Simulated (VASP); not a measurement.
# Sr (P6_3/mmc) in VASP: a series of runs

The runs below take Sr through single point, with r2SCAN.

Program: VASP 6.6.1. These are calculated values, not measurements. Logs are shortened: lines on timing, memory, paths and dates and some standing lists are left out, and cuts for length are marked.

## (1) The cell of the first run

The structure is hexagonal, space group P6_3/mmc (No. 194). Conventional cell: a = 4.301 Å, b = 4.301 Å, c = 7.045 Å, α = 90.00°, β = 90.00°, γ = 120.00°. Sr (site symmetry -6m2) has 12 Sr at 4.30 to 4.31 Å within 5.6 Å.

This isn't the form of Sr at room conditions, which is fcc.

## (2) Single point, r2SCAN

File POSCAR:

```
Sr
1.0
    4.3011985039      0.0000000000      0.0000000000
   -2.1505992519      3.7249471711      0.0000000000
    0.0000000000      0.0000000000      7.0445570100
Sr
2
Direct
    0.3333333333      0.6666666667      0.2500000000
    0.6666666667      0.3333333333      0.7500000000
```

File INCAR.step1:

```
SYSTEM = Sr
PREC     = Accurate       ! precision mode
ENCUT    = 520            ! plane-wave cutoff, eV
ISMEAR   = -1             ! smearing method
SIGMA    = 0.05           ! smearing width, eV
LREAL    = .FALSE.        ! projectors in reciprocal space
LASPH    = .TRUE.         ! aspherical terms in the spheres
NELM     = 100            ! most SCF steps
NBANDS   = 17             ! bands
GGA      = PE             ! functional
ALGO     = Normal         ! electronic algorithm
EDIFF    = 1E-4           ! SCF threshold, eV
LWAVE    = .TRUE.         ! write WAVECAR
LCHARG   = .FALSE.        ! write CHGCAR
```

File INCAR.step2:

```
SYSTEM = Sr
PREC     = Accurate       ! precision mode
ENCUT    = 520            ! plane-wave cutoff, eV
EDIFF    = 1E-7           ! SCF threshold, eV
ISMEAR   = -1             ! smearing method
SIGMA    = 0.05           ! smearing width, eV
LREAL    = .FALSE.        ! projectors in reciprocal space
LASPH    = .TRUE.         ! aspherical terms in the spheres
NELM     = 100            ! most SCF steps
ALGO     = Normal         ! electronic algorithm
ISIF     = 2              ! what is computed and relaxed
LWAVE    = .FALSE.        ! write WAVECAR
LCHARG   = .FALSE.        ! write CHGCAR
METAGGA  = R2SCAN         ! meta-GGA
LMIXTAU  = .TRUE.       
NBANDS   = 17             ! bands
ISTART   = 1
```

File KPOINTS:

```
Automatic mesh
0
G
  11 11 6
  0 0 0
```

Potentials or basis: VASP PAW PBE potentials, release 64 (Sr_sv).

Run with:

```
cat potpaw_PBE.64/Sr_sv/POTCAR > POTCAR
cp INCAR.step1 INCAR
mpirun -np 1 vasp_std > vasp.out
cp INCAR.step2 INCAR
mpirun -np 1 vasp_std > vasp.out
```

OUTCAR:

```text
SYSTEM = Sr
   PREC = Accurate
   ENCUT = 520
   EDIFF = 1E-7
   ISMEAR = -1
   LREAL = .FALSE.
   LASPH = .TRUE.
   NELM = 100
   ISIF = 2
   METAGGA = R2SCAN
   ISTART = 1

 ion  position               nearest neighbor table
   1  0.333  0.667  0.250-   2 4.31   2 4.31   2 4.31   2 4.31   2 4.31   2 4.31
   2  0.667  0.333  0.750-   1 4.31   1 4.31   1 4.31   1 4.31   1 4.31   1 4.31

  LATTYP: Found a hexagonal cell.
 ALAT       =     4.3011985039
 C/A-ratio  =     1.6378125780

  Lattice vectors:

 A1 = (   4.3011985039,   0.0000000000,   0.0000000000)
 A2 = (  -2.1505992519,   3.7249471711,   0.0000000000)
 A3 = (   0.0000000000,   0.0000000000,   7.0445570100)

Analysis of symmetry for initial positions (statically):
=====================================================================
 Subroutine PRICEL returns:
 Original cell was already a primitive cell.

 Routine SETGRP: Setting up the symmetry group for a
 hexagonal supercell.

 Subroutine GETGRP returns: Found 24 space group operations
 (whereof 12 operations were pure point group operations)
 out of a pool of 24 trial point group operations.

The static configuration has the point symmetry D_3d.
 The point group associated with its full space group is D_6h.

Analysis of symmetry for dynamics (positions and initial velocities):
=====================================================================
 Subroutine PRICEL returns:
 Original cell was already a primitive cell.

 Routine SETGRP: Setting up the symmetry group for a
 hexagonal supercell.

 Subroutine GETGRP returns: Found 24 space group operations
 (whereof 12 operations were pure point group operations)
 out of a pool of 24 trial point group operations.

The dynamic configuration has the point symmetry D_3d.
 The point group associated with its full space group is D_6h.

 Subroutine INISYM returns: Found 24 space group operations
 (whereof 12 operations are pure point group operations),
 and found     1 'primitive' translations

----------------------------------------------------------------------------------------

                                     Primitive cell

  volume of cell :     112.8660

  direct lattice vectors                    reciprocal lattice vectors
     4.301198504  0.000000000  0.000000000     0.232493339  0.134230092  0.000000000
    -2.150599252  3.724947171  0.000000000     0.000000000  0.268460183  0.000000000
     0.000000000  0.000000000  7.044557010     0.000000000  0.000000000  0.141953568

[... 82 lines left out ...]
   NELM   =    100;   NELMIN=  2; NELMDL=  0     # of ELM steps
   EDIFF  = 0.1E-06   stopping-criterion for ELM
   LREAL  =      F    real-space projection
   EDIFFG = 0.1E-05   stopping-criterion for IOM
   NSW    =      0    number of steps for IOM
   IBRION =     -1    ionic relax: 0-MD 1-quasi-New 2-CG
   NFREE  =      0    steps in history (QN), initial steepest desc. (CG)
   ISIF   =      2    stress and relaxation
   ISYM   =      2    0-nonsym 1-usesym 2-fastsym
   POTIM  = 0.5000    time-step for ionic-motion
   TEBEG  =    0.0;   TEEND  =   0.0 temperature during run
   PSTRESS=    0.0 pullay stress
   NELECT =      20.0000    total number of electrons
   NUPDOWN=      -1.0000    fix difference up-down
   EMIN   =  10.00;   EMAX   =-10.00  energy-range for DOS
   EFERMI =   0.00;   METHOD = LEGACY
   ISMEAR =    -1;   SIGMA  =   0.05  broadening in eV -4-tet -1-fermi 0-gaus
   EFERMI_NEDOS =   21; number of points for ismear=-14 and -15
   IALGO  =     38    algorithm
   IMIX   =      4    mixing-type and parameters
     AMIX     =   0.40;   BMIX     =  1.00
     AMIX_MAG =   1.60;   BMIX_MAG =  1.00
  volume/ion in A,a.u.               =      56.43       380.83
  Fermi-wavevector in a.u.,A,eV,Ry     =   0.919525  1.737651 11.504093  0.845527
  Thomas-Fermi vector in A             =   2.044729
   LORBIT       =      0    0 simple, 1 ext, 2 COOP (PROOUT), +10 PAW based schemes
   METAGGA = R2SCAN    functional components
   LHFCALC =     F    Hartree Fock is set to
   AEXX    =    0.0000 exact exchange contribution
   IVDW    =     0    specifies the selected vdW correction
   LEPSILON=     F    determine dielectric tensor
   LRPA    =     F    only Hartree local field effects (RPA)
 non-spin polarized calculation
  energy-cutoff  :      520.00
  volume of cell :      112.87
 maximum number of plane-waves:      3066
 NGX is ok and might be reduce to    32

 number of electron      20.0000000 magnetization

 Free energy of the ion-electron system (eV)
  ---------------------------------------------------
  ext. energy  EPLUGINS =         0.00000000
  ---------------------------------------------------
  free energy    TOTEN  =       -30.20174913 eV

  energy without entropy =      -30.18448523  energy(sigma->0) =      -30.19311718

 E-fermi :   1.5541     XC(G=0):  -7.7136

 val. band max:        1.5469814789   @ k =   0.2727   0.0909   0.0000
 cond. band min:       1.5715693893   @ k =   0.3636   0.0000   0.0000
 fundamental gap:      0.0245879104
 Fermi energy:         1.5540717174

 k-point     1 :       0.0000    0.0000    0.0000
  band No.  band energies     occupation
      1     -36.5485      2.00000
      2     -36.5352      2.00000
      3     -17.9895      2.00000
      4     -17.8397      2.00000
      5     -17.8397      2.00000
      6     -17.8147      2.00000
[... 457 lines left out ...]
      4     -17.8975      2.00000
      5     -17.8900      2.00000
      6     -17.8576      2.00000
[... 9 lines left out ...]
     16       4.8423      0.00000
     17       5.0726      0.00000

 [... further k-points ...]

------------------------ aborting loop because EDIFF is reached ----------------------------------------

  FORCE on cell =-STRESS in cart. coord.  units (eV):
  Direction    XX          YY          ZZ          XY          YZ          ZX
  --------------------------------------------------------------------------------------
  -------------------------------------------------------------------------------------
  Total        0.0598371      0.0598371      0.2726058      0.0000000     -0.0000000      0.0000000
  in kB        0.8494106      0.8494106      3.8697451      0.0000000     -0.0000000      0.0000000
  external PRESSURE =       1.8561888 kB  Pullay stress =       0.0000000 kB

 VOLUME and BASIS-vectors are now :
 -----------------------------------------------------------------------------
  energy-cutoff  :      520.00
  volume of cell :      112.87
      direct lattice vectors                 reciprocal lattice vectors
     4.301198504  0.000000000  0.000000000     0.232493339  0.134230092  0.000000000
    -2.150599252  3.724947171  0.000000000     0.000000000  0.268460183  0.000000000
     0.000000000  0.000000000  7.044557010     0.000000000  0.000000000  0.141953568

 POSITION                                       TOTAL-FORCE (eV/Angst)
 -----------------------------------------------------------------------------------
     -0.00000      2.48330      1.76114         0.000000      0.000000      0.000000
      2.15060      1.24165      5.28342        -0.000000     -0.000000      0.000000
 -----------------------------------------------------------------------------------
    total drift:                               -0.000000      0.000000     -0.000000

  FREE ENERGIE OF THE ION-ELECTRON SYSTEM (eV)
  ---------------------------------------------------
  free  energy   TOTEN  =       -30.2017491285 eV

  energy  without entropy=      -30.1844852257  energy(sigma->0) =      -30.19311718
```

OUTCAR.step1:

```text
SYSTEM = Sr
   PREC = Accurate
   ENCUT = 520
   ISMEAR = -1
   LREAL = .FALSE.
   LASPH = .TRUE.
[... 704 lines left out ...]
     -0.00000      2.48330      1.76114         0.000000     -0.000000      0.000000
      2.15060      1.24165      5.28342        -0.000000      0.000000      0.000000
 -----------------------------------------------------------------------------------
    total drift:                               -0.000000      0.000000     -0.000000

  FREE ENERGIE OF THE ION-ELECTRON SYSTEM (eV)
  ---------------------------------------------------
  free  energy   TOTEN  =        -3.2787720149 eV

  energy  without entropy=       -3.2581782006  energy(sigma->0) =       -3.26847511
```

It took 5.4 min on 1 thread of AMD EPYC 9R45 (Zen 5), shared host; peak memory 0.26 GiB.

What came out:

```
Free energy            : -30.2017 eV
Pressure               : 0.2 GPa
Band gap on the k mesh : zero (bands 10 and 11 overlap by 0.27 eV)
```

Caveat: the PAW data sets were made with another functional, which shifts forces and pressure a little.

## (3) Single point, r2SCAN (54.18 Å³/atom)

This run uses another cell than the first one, of 54.18 Å³/atom.

File POSCAR:

```
Sr
1.0
    4.2430670738      0.0000000000      0.0000000000
   -2.1215335369      3.6746038758      0.0000000000
    0.0000000000      0.0000000000      6.9493486226
Sr
2
Direct
    0.3333333333      0.6666666667      0.2500000000
    0.6666666667      0.3333333333      0.7500000000
```

File INCAR.step1:

```
SYSTEM = Sr
PREC = Accurate
ENCUT = 520
ISMEAR = -1
SIGMA = 0.05
LREAL = .FALSE.
LASPH = .TRUE.
NELM = 100
NBANDS = 17
GGA = PE
ALGO = Normal
EDIFF = 1E-4
LWAVE = .TRUE.
LCHARG = .FALSE.
```

File INCAR.step2:

```
SYSTEM = Sr
PREC = Accurate
ENCUT = 520
EDIFF = 1E-6
ISMEAR = -1
SIGMA = 0.05
LREAL = .FALSE.
LASPH = .TRUE.
NELM = 100
ALGO = Normal
ISIF = 2
LWAVE = .FALSE.
LCHARG = .TRUE.
METAGGA = R2SCAN
LMIXTAU = .TRUE.
LELF = .TRUE.
LVHAR = .TRUE.
NBANDS = 17
ISTART = 1
```

KPOINTS is that of step 2.

Potentials or basis: VASP PAW PBE potentials, release 64 (Sr_sv).

Run with:

```
cat potpaw_PBE.64/Sr_sv/POTCAR > POTCAR
cp INCAR.step1 INCAR
mpirun -np 1 vasp_std > vasp.out
cp INCAR.step2 INCAR
mpirun -np 1 vasp_std > vasp.out
```

Wall time 4.1 min (1 thread of AMD EPYC 9R45 (Zen 5), shared host); peak memory 0.26 GiB.

The run converged. Its results:

```
Free energy            : -30.1887 eV
Pressure               : 0.7 GPa
Band gap on the k mesh : zero (bands 10 and 11 overlap by 0.20 eV)
```

Stress tensor (GPa, compression positive):
```
0.61 0.00 0.00
0.00 0.61 0.00
0.00 0.00 0.98
```

Levels at points of the mesh, in eV from the Fermi level:
```tsv
k point	band 7	band 8	band 9	band 10	band 11	band 12	band 13	band 14
(0.00, 0.00, 0.00)	-19.28	-19.27	-3.90	-1.12	-0.07	2.62	2.62	2.63
(0.00, 0.00, 0.50)	-19.29	-19.29	-2.90	-2.90	1.43	1.43	2.62	2.62
```

Caveat: the PAW data sets were made with another functional, which shifts forces and pressure a little.

The gap in the log of VASP goes by the Fermi energy; the results here count the filled bands.